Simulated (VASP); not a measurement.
# LiNbO3 (R3c) in VASP: a series of runs

LiNbO3 is run at these levels: LDA; tasks: single point, relaxation of cell and atoms.

All numbers are computed with VASP 6.6.1; they aren't measurements. Logs are shortened: lines on timing, memory, paths and dates and some standing lists are left out, and cuts for length are marked.

## Step 1: The cell of the first run

The structure is trigonal, space group R3c (No. 161). The conventional cell has a = 5.066 Å, b = 5.066 Å, c = 13.690 Å, α = 90.00°, β = 90.00°, γ = 120.00°. Li (site symmetry 3) has 6 O at 2.00 to 2.21 Å within 2.7 Å. Nb (site symmetry 3) has 6 O at 1.88 to 2.09 Å within 2.5 Å. Within 2.5 Å of O (site symmetry 1) lie 2 Nb at 1.88 to 2.09 Å and 2 Li at 2.00 to 2.21 Å.

## Step 2: Single point, LDA

INCAR

```
SYSTEM = LiNbO3
  PREC = Accurate
  ENCUT = 520
  EDIFF = 1E-6
  ISMEAR = 0
  SIGMA = 0.02
  LREAL = .FALSE.
  LASPH = .TRUE.
  NELM = 60
  ALGO = Normal
  ISIF = 2
  LWAVE = .FALSE.
  LCHARG = .FALSE.
  GGA = CA
  NBANDS = 45
```

KPOINTS

```
Automatic mesh
0
G
  9 9 9
  0 0 0
```

POSCAR

```
LiNbO3
1.0
    2.5330382700      1.4624503271      4.5632287868
   -2.5330382700      1.4624503271      4.5632287868
    0.0000000000     -2.9249006542      4.5632287868
Li Nb O
2 2 6
Direct
    0.7055280910      0.7055280910      0.7055280910
    0.2055280910      0.2055280910      0.2055280910
    0.9890960532      0.9890960532      0.9890960532
    0.4890960532      0.4890960532      0.4890960532
    0.8814086512      0.2695720589      0.6208439358
    0.6208439358      0.8814086512      0.2695720589
    0.2695720589      0.6208439358      0.8814086512
    0.7695720589      0.3814086512      0.1208439358
    0.3814086512      0.1208439358      0.7695720589
    0.1208439358      0.7695720589      0.3814086512
```

Potentials or basis: VASP PAW LDA potentials, release 64 (Li_sv, Nb_sv, O).

Run with:

```console
> cat potpaw_LDA.64/Li_sv/POTCAR potpaw_LDA.64/Nb_sv/POTCAR potpaw_LDA.64/O/POTCAR > POTCAR
> mpirun -np 1 vasp_std > vasp.out
```

OUTCAR:

```text
SYSTEM = LiNbO3
   PREC = Accurate
   ENCUT = 520
   EDIFF = 1E-6
   ISMEAR = 0
   LREAL = .FALSE.
   LASPH = .TRUE.
   NELM = 60
   ISIF = 2
   GGA = CA

 ion  position               nearest neighbor table
   1  0.706  0.706  0.706-   9 2.00   8 2.00  10 2.00   5 2.21   7 2.21   6 2.21
   2  0.206  0.206  0.206-   6 2.00   5 2.00   7 2.00   8 2.21  10 2.21   9 2.21
   3  0.989  0.989  0.989-   7 1.88   5 1.88   6 1.88   8 2.09  10 2.09   9 2.09
   4  0.489  0.489  0.489-  10 1.88   8 1.88   9 1.88   5 2.09   7 2.09   6 2.09
   5  0.881  0.270  0.621-   3 1.88   2 2.00   4 2.09   1 2.21
   6  0.621  0.881  0.270-   3 1.88   2 2.00   4 2.09   1 2.21
   7  0.270  0.621  0.881-   3 1.88   2 2.00   4 2.09   1 2.21
   8  0.770  0.381  0.121-   4 1.88   1 2.00   3 2.09   2 2.21
   9  0.381  0.121  0.770-   4 1.88   1 2.00   3 2.09   2 2.21
  10  0.121  0.770  0.381-   4 1.88   1 2.00   3 2.09   2 2.21

  LATTYP: Found a trigonal (rhomboedric) cell.
 ALAT       =     5.4201568978
 COS(alpha) =     0.5631928067

  Lattice vectors:

 A1 = (   2.5330382700,   1.4624503271,   4.5632287868)
 A2 = (  -2.5330382700,   1.4624503271,   4.5632287868)
 A3 = (   0.0000000000,  -2.9249006542,   4.5632287868)

Analysis of symmetry for initial positions (statically):
=====================================================================
 Subroutine PRICEL returns:
 Original cell was already a primitive cell.

 Routine SETGRP: Setting up the symmetry group for a
 trigonal (rhombohedral) supercell.

 Subroutine GETGRP returns: Found  6 space group operations
 (whereof  3 operations were pure point group operations)
 out of a pool of 12 trial point group operations.

The static configuration has the point symmetry C_3 .
 The point group associated with its full space group is C_3v.

Analysis of symmetry for dynamics (positions and initial velocities):
=====================================================================
 Subroutine PRICEL returns:
 Original cell was already a primitive cell.

 Routine SETGRP: Setting up the symmetry group for a
 trigonal (rhombohedral) supercell.

 Subroutine GETGRP returns: Found  6 space group operations
 (whereof  3 operations were pure point group operations)
 out of a pool of 12 trial point group operations.

The dynamic configuration has the point symmetry C_3 .
 The point group associated with its full space group is C_3v.

 Subroutine INISYM returns: Found  6 space group operations
 (whereof  3 operations are pure point group operations),
 and found     1 'primitive' translations

----------------------------------------------------------------------------------------

                                     Primitive cell

  volume of cell :     101.4253

  direct lattice vectors                    reciprocal lattice vectors
     2.533038270  1.462450327  4.563228787     0.197391412  0.113963985  0.073047693
    -2.533038270  1.462450327  4.563228787    -0.197391412  0.113963985  0.073047693
     0.000000000 -2.924900654  4.563228787     0.000000000 -0.227927969  0.073047693

  length of vectors
     5.420156898  5.420156898  5.420156898     0.239347289  0.239347289  0.239347289

  position of ions in fractional coordinates (direct lattice)
     0.705528091  0.705528091  0.705528091
     0.205528091  0.205528091  0.205528091
     0.989096053  0.989096053  0.989096053
     0.489096053  0.489096053  0.489096053
     0.881408651  0.269572059  0.620843936
     0.620843936  0.881408651  0.269572059
     0.269572059  0.620843936  0.881408651
     0.769572059  0.381408651  0.120843936
     0.381408651  0.120843936  0.769572059
     0.120843936  0.769572059  0.381408651

  ion indices of the primitive-cell ions
   primitive index   ion index
                 1           1
                 2           2
                 3           3
                 4           4
                 5           5
                 6           6
                 7           7
                 8           8
                 9           9
                10          10

----------------------------------------------------------------------------------------

 KPOINTS: Automatic mesh

Automatic generation of k-mesh.
 Grid dimensions read from file:
 generate k-points for:    9    9    9

 Generating k-lattice:

  Cartesian coordinates                     Fractional coordinates (reciprocal lattice)
     0.021932379  0.012662665  0.008116410     0.111111111 -0.000000000  0.000000000
    -0.021932379  0.012662665  0.008116410    -0.000000000  0.111111111  0.000000000
     0.000000000 -0.025325330  0.008116410     0.000000000  0.000000000  0.111111111

  Length of vectors
     0.026594143  0.026594143  0.026594143

  Shift w.r.t. Gamma in fractional coordinates (k-lattice)
     0.000000000  0.000000000  0.000000000

 Subroutine IBZKPT returns following result:
 ===========================================

 Found     85 irreducible k-points:

 Following reciprocal coordinates:
            Coordinates               Weight
  0.000000  0.000000  0.000000      1.000000
  0.111111  0.000000  0.000000      6.000000
  0.222222 -0.000000  0.000000      6.000000
  0.333333 -0.000000 -0.000000      6.000000
  0.444444 -0.000000  0.000000      6.000000
  0.111111  0.111111  0.000000      6.000000
[... 16 lines left out ...]
 -0.333333  0.333333  0.000000      6.000000
  0.444444  0.444444  0.000000      6.000000
 [... further k-points ...]
   k-points           NKPTS =     85   k-points in BZ     NKDIM =     85   number of bands    NBANDS=     45
   number of dos      NEDOS =    301   number of ions     NIONS =     10
   total plane-waves  NPLWV =  64000
   dimension x,y,z NGX =    40 NGY =   40 NGZ =   40
   dimension x,y,z NGXF=    80 NGYF=   80 NGZF=   80
   ions per type =               2   2   6
   NGX,Y,Z   is equivalent  to a cutoff of  12.27, 12.27, 12.27 a.u.
   NGXF,Y,Z  is equivalent  to a cutoff of  24.54, 24.54, 24.54 a.u.
 SYSTEM =  LiNbO3
   PREC   = accura    normal or accurate (medium, high low for compatibility)
   ISTART =      0    job   : 0-new  1-cont  2-samecut
   ICHARG =      2    charge: 1-file 2-atom 10-const
   ISPIN  =      1    spin polarized calculation?
   LNONCOLLINEAR =      F non collinear calculations
   LSORBIT =      F    spin-orbit coupling
   LASPH  =      T    aspherical Exc in radial PAW
   ENCUT  =  520.0 eV  38.22 Ry    6.18 a.u.  10.08 10.08 10.08*2*pi/ulx,y,z
   NELM   =     60;   NELMIN=  2; NELMDL= -5     # of ELM steps
   EDIFF  = 0.1E-05   stopping-criterion for ELM
   LREAL  =      F    real-space projection
   EDIFFG = 0.1E-04   stopping-criterion for IOM
   NSW    =      0    number of steps for IOM
   IBRION =     -1    ionic relax: 0-MD 1-quasi-New 2-CG
   NFREE  =      0    steps in history (QN), initial steepest desc. (CG)
   ISIF   =      2    stress and relaxation
   ISYM   =      2    0-nonsym 1-usesym 2-fastsym
   POTIM  = 0.5000    time-step for ionic-motion
   TEBEG  =    0.0;   TEEND  =   0.0 temperature during run
   PSTRESS=    0.0 pullay stress
   NELECT =      68.0000    total number of electrons
   NUPDOWN=      -1.0000    fix difference up-down
   EMIN   =  10.00;   EMAX   =-10.00  energy-range for DOS
   EFERMI =   0.00;   METHOD = LEGACY
   ISMEAR =     0;   SIGMA  =   0.02  broadening in eV -4-tet -1-fermi 0-gaus
   EFERMI_NEDOS =   21; number of points for ismear=-14 and -15
   IALGO  =     38    algorithm
   IMIX   =      4    mixing-type and parameters
     AMIX     =   0.40;   BMIX     =  1.00
     AMIX_MAG =   1.60;   BMIX_MAG =  1.00
  volume/ion in A,a.u.               =      10.14        68.45
  Fermi-wavevector in a.u.,A,eV,Ry     =   1.432833  2.707662 27.932916  2.053011
  Thomas-Fermi vector in A             =   2.552418
   LORBIT       =      0    0 simple, 1 ext, 2 COOP (PROOUT), +10 PAW based schemes
   GGA     = CA    functional components
   LHFCALC =     F    Hartree Fock is set to
   AEXX    =    0.0000 exact exchange contribution
   IVDW    =     0    specifies the selected vdW correction
   LEPSILON=     F    determine dielectric tensor
   LRPA    =     F    only Hartree local field effects (RPA)
 non-spin polarized calculation
 Gauss-broadening in eV      SIGMA  =   0.02
  energy-cutoff  :      520.00
  volume of cell :      101.43
 maximum number of plane-waves:      2753
   NGX = 21   NGY = 21   NGZ = 21

 number of electron      68.0000015 magnetization

 Free energy of the ion-electron system (eV)
  ---------------------------------------------------
  ext. energy  EPLUGINS =         0.00000000
  ---------------------------------------------------
  free energy    TOTEN  =       -87.60554101 eV

  energy without entropy =      -87.60554101  energy(sigma->0) =      -87.60554101

 E-fermi :   3.8542     XC(G=0): -11.5878

 val. band max:        3.7208875421   @ k =   0.1111   0.1111   0.1111
 cond. band min:       7.2161498877   @ k =   0.1111   0.1111   0.0000
 fundamental gap:      3.4952623456
 Fermi energy:         3.8542422027

 k-point     1 :       0.0000    0.0000    0.0000
  band No.  band energies     occupation
      1     -50.0125      2.00000
      2     -49.9926      2.00000
      3     -37.5257      2.00000
      4     -37.5216      2.00000
      5     -26.5481      2.00000
      6     -26.5481      2.00000
[... 37 lines left out ...]
     44      14.0342      0.00000
     45      14.2006      0.00000

 k-point     2 :       0.1111    0.0000    0.0000
  band No.  band energies     occupation
      1     -50.0118      2.00000
      2     -49.9932      2.00000
      3     -37.5256      2.00000
      4     -37.5217      2.00000
      5     -26.5437      2.00000
      6     -26.5428      2.00000
[... 1048 lines left out ...]
 k-point    24 :       0.4444    0.4444    0.0000
  band No.  band energies     occupation
      1     -50.0059      2.00000
      2     -49.9989      2.00000
      3     -37.5246      2.00000
      4     -37.5230      2.00000
      5     -26.5624      2.00000
      6     -26.5510      2.00000
[... 37 lines left out ...]
     44      13.9688      0.00000
     45      14.2396      0.00000

 [... further k-points ...]

------------------------ aborting loop because EDIFF is reached ----------------------------------------

  FORCE on cell =-STRESS in cart. coord.  units (eV):
  Direction    XX          YY          ZZ          XY          YZ          ZX
  --------------------------------------------------------------------------------------
  -------------------------------------------------------------------------------------
  Total        0.1792849      0.1792849      0.0803029     -0.0000000      0.0000000      0.0000000
  in kB        2.8320963      2.8320963      1.2685151     -0.0000000      0.0000000      0.0000000
  external PRESSURE =       2.3109026 kB  Pullay stress =       0.0000000 kB

 VOLUME and BASIS-vectors are now :
 -----------------------------------------------------------------------------
  energy-cutoff  :      520.00
  volume of cell :      101.43
      direct lattice vectors                 reciprocal lattice vectors
     2.533038270  1.462450327  4.563228787     0.197391412  0.113963985  0.073047693
    -2.533038270  1.462450327  4.563228787    -0.197391412  0.113963985  0.073047693
     0.000000000 -2.924900654  4.563228787     0.000000000 -0.227927969  0.073047693

 POSITION                                       TOTAL-FORCE (eV/Angst)
 -----------------------------------------------------------------------------------
      0.00000      0.00000      9.65846         0.000000      0.000000     -0.002465
      0.00000      0.00000      2.81362         0.000000      0.000000     -0.002465
      0.00000      0.00000     13.54041         0.000000      0.000000      0.077315
      0.00000      0.00000      6.69557         0.000000      0.000000      0.077315
      1.54981     -0.13265      8.08524        -0.025088      0.026271     -0.024950
     -0.66002      1.40850      8.08524        -0.010208     -0.034862     -0.024950
     -0.88979     -1.27584      8.08524         0.035296      0.008591     -0.024950
      0.98323      1.32980      5.80363         0.025088      0.026271     -0.024950
      0.66002     -1.51640      5.80363         0.010208     -0.034862     -0.024950
     -1.64325      0.18661      5.80363        -0.035296      0.008591     -0.024950
 -----------------------------------------------------------------------------------
    total drift:                               -0.000000      0.000001     -0.000504

  FREE ENERGIE OF THE ION-ELECTRON SYSTEM (eV)
  ---------------------------------------------------
  free  energy   TOTEN  =       -87.6055410062 eV

  energy  without entropy=      -87.6055410062  energy(sigma->0) =      -87.60554101
```

Run time: 15 min. Hardware: 1 thread of Oxide Virtual Turin-like, shared host; peak memory 0.38 GiB.

What came out:

- Free energy: -87.6055 eV
- Largest force: 0.077 eV/Å
- Band gap on the k mesh: 3.50 eV (least direct gap 3.52 eV)

Forces in eV/Å, atoms in the order of the input:
```
Li   0.000  0.000 -0.002
Li   0.000  0.000 -0.002
Nb   0.000  0.000  0.077
Nb   0.000  0.000  0.077
O   -0.025  0.026 -0.025
O   -0.010 -0.035 -0.025
O    0.035  0.009 -0.025
O    0.025  0.026 -0.025
O    0.010 -0.035 -0.025
O   -0.035  0.009 -0.025
```

Caveat: the cutoff is under 1.25 times the usual one of these potentials, so pressure, stress and relaxed cells hold a basis-set (Pulay) error.

## Step 3: Relaxation of cell and atoms, LDA

This run uses another cell than the first one, of 10.73 Å³/atom.

INCAR

```
ALGO = Normal
EDIFF = 1E-6
EDIFFG = -0.05
ENCUT = 600
IBRION = 2
ISIF = 3
ISMEAR = 0
LASPH = True
LCHARG = False
LREAL = False
LWAVE = False
NELM = 60
NSW = 100
PREC = Accurate
SIGMA = 0.1
```

KPOINTS

```
k-points
0
Gamma
  6 6 6
```

POSCAR

```
LiNbO3
1.0
    2.5770834800      1.4878798400      4.6625706200
   -2.5770834800      1.4878798400      4.6625706200
    0.0000000000     -2.9757596800      4.6625706200
Li Nb O
2 2 6
Direct
    0.7054734700      0.7054734700      0.7054734700
    0.2054734700      0.2054734700      0.2054734700
    0.9875072800      0.9875072800      0.9875072800
    0.4875072800      0.4875072800      0.4875072800
    0.8824795800      0.2700917500      0.6208967100
    0.6208967100      0.8824795800      0.2700917500
    0.2700917500      0.6208967100      0.8824795800
    0.7700917500      0.3824795800      0.1208967100
    0.3824795800      0.1208967100      0.7700917500
    0.1208967100      0.7700917500      0.3824795800
```

Potentials or basis: VASP PAW LDA potentials, release 64 (Li_sv, Nb_sv, O).

Run with:

```console
> cat potpaw_LDA.64/Li_sv/POTCAR potpaw_LDA.64/Nb_sv/POTCAR potpaw_LDA.64/O/POTCAR > POTCAR
> mpirun -np 1 vasp_std > vasp.out
```

Run time: 32 min. Hardware: 1 thread of Oxide Virtual Turin-like, shared host; peak memory 0.33 GiB.

It converged, with:

* Free energy: -87.6406 eV
* Relaxed volume: 10.13 Å³/atom
* Relaxed cell: a = 5.419 Å, b = 5.419 Å, c = 5.419 Å, α = 55.70°, β = 55.70°, γ = 55.70°
* Space group after relaxing (to 0.1 Å): R3c (No. 161)
* Energy gained by relaxing: 21.9 meV/atom
* Ionic steps: 7
* Pressure after relaxing: 0.2 GPa
* Largest force after relaxing: 0.049 eV/Å
* Band gap on the k mesh: 3.49 eV (least direct gap 3.51 eV)

Forces on the atoms (eV/Å):
```
Li   0.000  0.000 -0.003
Li   0.000  0.000 -0.003
Nb   0.000  0.000  0.041
Nb   0.000  0.000  0.041
O    0.041  0.024 -0.012
O   -0.041  0.023 -0.012
O    0.000 -0.047 -0.012
O   -0.041  0.024 -0.012
O    0.041  0.023 -0.012
O    0.000 -0.047 -0.012
```

Stress tensor (GPa, compression positive):
```
 0.32  0.00  0.00
 0.00  0.32  0.00
 0.00  0.00 -0.03
```

The path:
```csv
step,energy change (eV),largest force (eV/Å),pressure (GPa),volume (Å³)
1,0.0000,0.5693,-11.10,107.27
2,0.2465,1.7296,19.08,96.14
3,-0.1910,0.4809,-0.77,102.61
4,-0.1911,0.4941,-0.54,102.52
5,-0.2179,0.1006,0.03,101.47
6,-0.2185,0.0508,0.21,101.27
7,-0.2185,0.0488,0.20,101.30
```

Final structure:
```xyz
10
Lattice="2.5315 1.4616 4.5630 -2.5315 1.4616 4.5630 0.0000 -2.9231 4.5630" Properties=species:S:1:pos:R:3 pbc="T T T"
Li    0.0000    0.0000    9.6560
Li    0.0000    0.0000    2.8114
Nb    0.0000    0.0000   13.5408
Nb    0.0000    0.0000    6.6963
O     1.5431   -0.1340    8.0852
O    -0.6555    1.4034    8.0852
O    -0.8877   -1.2694    8.0852
O     0.9883    1.3275    5.8037
O     0.6555   -1.5197    5.8037
O    -1.6438    0.1922    5.8037
```

Levels at points of the mesh, in eV from the valence-band top:
| k point | band 32 | band 33 | band 34 | band 35 | band 36 | band 37 |
| --- | --- | --- | --- | --- | --- | --- |
| (0.00, 0.00, 0.00) | -0.52 | -0.02 | -0.02 | 3.49 | 3.49 | 3.94 |
| (0.50, 0.00, 0.00) | -0.30 | -0.20 | -0.20 | 3.91 | 3.91 | 4.76 |
| (0.50, 0.50, 0.00) | -0.67 | -0.42 | -0.23 | 3.57 | 4.09 | 4.61 |
| (0.50, 0.50, 0.50) | -0.31 | -0.31 | -0.31 | 4.70 | 4.70 | 4.91 |

Caveat: the cutoff is under 1.25 times the usual one of these potentials, so pressure, stress and relaxed cells hold a basis-set (Pulay) error; the relaxation stopped at a loose force limit of 0.05 eV/Å, so its end isn't a converged minimum.
